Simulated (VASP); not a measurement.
Crystal: CsSm3.

```
Cs Sm
1.0
     0.00000    4.41434    4.41434
     4.41434    0.00000    4.41434
     4.41434    4.41434    0.00000
Cs Sm
1 3
Direct
  0.00000 0.00000 0.00000
  0.50000 0.50000 0.50000
  0.25000 0.25000 0.25000
  0.75000 0.75000 0.75000
```

The cell was generated, and may not be a known phase.

| Item | Value |
| --- | --- |
| Program | VASP 6.6.1 |
| Task | relaxation of cell and atoms |
| Functional | PBE |
| Potentials or basis | VASP PAW PBE potentials, release 64 (Cs_sv, Sm_3), 4f in core |
| Cutoff | 500 eV |
| k mesh | 10 × 10 × 10 |
| Occupations | gaussian, width 0.1 eV |
| Spin | no spin polarisation |

At the start: pressure -1.6 GPa; volume 43.01 Å³/atom.

Task: How do energy, volume and symmetry change on relaxing?

Result: Over 3 steps the energy falls by 18.8 meV/atom and the volume is 39.56 Å³/atom (-8.0 %); space group Fm-3m (No. 225, to 0.1 Å) before and after.

The path:
| step | energy change (eV) | largest force (eV/Å) | pressure (GPa) | volume (Å³) |
| --- | --- | --- | --- | --- |
| 1 | 0.0000 | 0.0000 | -1.62 | 172.04 |
| 2 | -0.0706 | 0.0000 | -0.45 | 161.42 |
| 3 | -0.0753 | 0.0000 | -0.02 | 158.23 |

Final structure:
```yaml
crystal:
  lattice:
    - [0.00000, 4.29295, 4.29295]
    - [4.29295, 0.00000, 4.29295]
    - [4.29295, 4.29295, 0.00000]
  atoms:
    - { symbol: Cs, position: [0.00000, 0.00000, 0.00000] }
    - { symbol: Sm, position: [0.50000, 0.50000, 0.50000] }
    - { symbol: Sm, position: [0.25000, 0.25000, 0.25000] }
    - { symbol: Sm, position: [0.75000, 0.75000, 0.75000] }
```

The PBE cell relaxation behind this (4 atoms in its input) took 4.4 min (wall time) on one MPI rank of Intel Xeon 6975P-C (Granite Rapids). Command: `mpirun -np 1 vasp_std > vasp.out`. The host was shared with other jobs, which can slow a run.
